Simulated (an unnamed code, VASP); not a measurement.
## Two plane-wave programs on SnSe2

File POSCAR:

```
SnSe2
1.0
    3.8931847021      0.0000000000      0.0000000000
   -1.9465923511      3.3715968536      0.0000000000
    0.0000000000      0.0000000000      6.3481668254
Sn Se
1 2
Direct
    0.0000000000      0.0000000000      0.0000000000
    0.3333333333      0.6666666667      0.2412719747
    0.6666666667      0.3333333333      0.7587280253
```

The input INCAR.step1:

```
ALGO     = Normal         # electronic algorithm
EDIFF    = 1E-4           # SCF threshold, eV
ENCUT    = 520            # plane-wave cutoff, eV
GGA      = PE             # functional
ISMEAR   = 0              # smearing method
LASPH    = True           # aspherical terms in the spheres
LCHARG   = False          # write CHGCAR
LREAL    = False          # projectors in reciprocal space
LWAVE    = True           # write WAVECAR
NBANDS   = 20             # bands
NELM     = 80             # most SCF steps
PREC     = Accurate       # precision mode
SIGMA    = 0.05           # smearing width, eV
```

Contents of INCAR.step2:

```
ALGO     = Normal         # electronic algorithm
EDIFF    = 1E-7           # SCF threshold, eV
ENCUT    = 520            # plane-wave cutoff, eV
ISIF     = 2              # what is computed and relaxed
ISMEAR   = 0              # smearing method
ISTART   = 1            
LASPH    = True           # aspherical terms in the spheres
LCHARG   = True           # write CHGCAR
LELF     = True           # ELF
LMIXTAU  = True         
LREAL    = False          # projectors in reciprocal space
LVHAR    = True         
LWAVE    = False          # write WAVECAR
METAGGA  = R2SCAN         # meta-GGA
NBANDS   = 20             # bands
NELM     = 80             # most SCF steps
PREC     = Accurate       # precision mode
SIGMA    = 0.05           # smearing width, eV
```

The input KPOINTS:

```
k-points
0
Gamma
  12 12 6
```

Input for the unnamed code:

```yaml
crystal:
  lattice:
    - [3.8931847021, 0.0, 0.0]
    - [-1.9465923511, 3.3715968536, 0.0]
    - [0.0, 0.0, 6.3481668254]
  atoms:
    - { symbol: Sn, position: [0.0, 0.0, 0.0] }
    - { symbol: Se, position: [0.3333333333, 0.6666666667, 0.2412719747] }
    - { symbol: Se, position: [0.6666666667, 0.3333333333, 0.7587280253] }
basis:
  ecutwfc: 500
kpoints:
  mp_grid: { grid: [12, 12, 6] }
hamiltonian:
  xc: r2scan
scf:
  occupations: { method: gaussian, width: 0.05 }
output:
  forces: true
  stress: true
  eigenvalues: true
```

Alike in both runs: task single point; functional r2SCAN; k mesh 12 × 12 × 6; occupations gaussian, width 0.05 eV; no spin polarisation.

|  | VASP | unnamed code |
| --- | --- | --- |
| version | VASP 6.6.1 | unnamed code |
| potentials or method | VASP PAW PBE potentials, release 64 (Sn_d, Se) | scalar-relativistic, plane waves, PAW |
| plane-wave cutoff (eV) | 520 | 500 |
| valence electrons in the cell | 26 | 46 |

The unnamed code gave:

```
gap on the k mesh at the Fermi level (eV)                     : 1.04
least direct gap on the mesh (eV)                             : 1.31
pressure (GPa)                                                : -0.1
traceless stress, the component that is largest in VASP (GPa) : 1.67
rms of the force components (eV/Å)                            : 0.111
```

Question: Estimate VASP's values.

Answer: gap on the k mesh at the Fermi level (eV): 1.04; least direct gap on the mesh (eV): 1.30; pressure (GPa): -0.1; traceless stress, the component that is largest in VASP (GPa): 1.67; rms of the force components (eV/Å): 0.117.

VASP's potentials were made for PBE, not for r2SCAN. Atom by atom the forces differ by 0.006 eV/Å (rms over components). VASP's potentials hold 26 valence electrons a cell and the unnamed code's 46, so a difference there can come from the potentials and not from the codes.

Run times:

|  | unnamed code | VASP |
| --- | --- | --- |
| wall time | 25 s | not given |
| run on | 1 thread | 1 core |
| processor | Arm Neoverse V2 | Intel Xeon Platinum 8488C (Sapphire Rapids) |
| launch command | `dft run input.yaml --threads 1 --pin off --max-ram 2560MiB --backend cpu --events-out ev --progress --plain --runs-dir out` | `mpirun -np 1 vasp_std > vasp.out` |

Each run was timed once on a shared host, so it is rough. A time includes anything else that the run computed. The unnamed code was a development build.
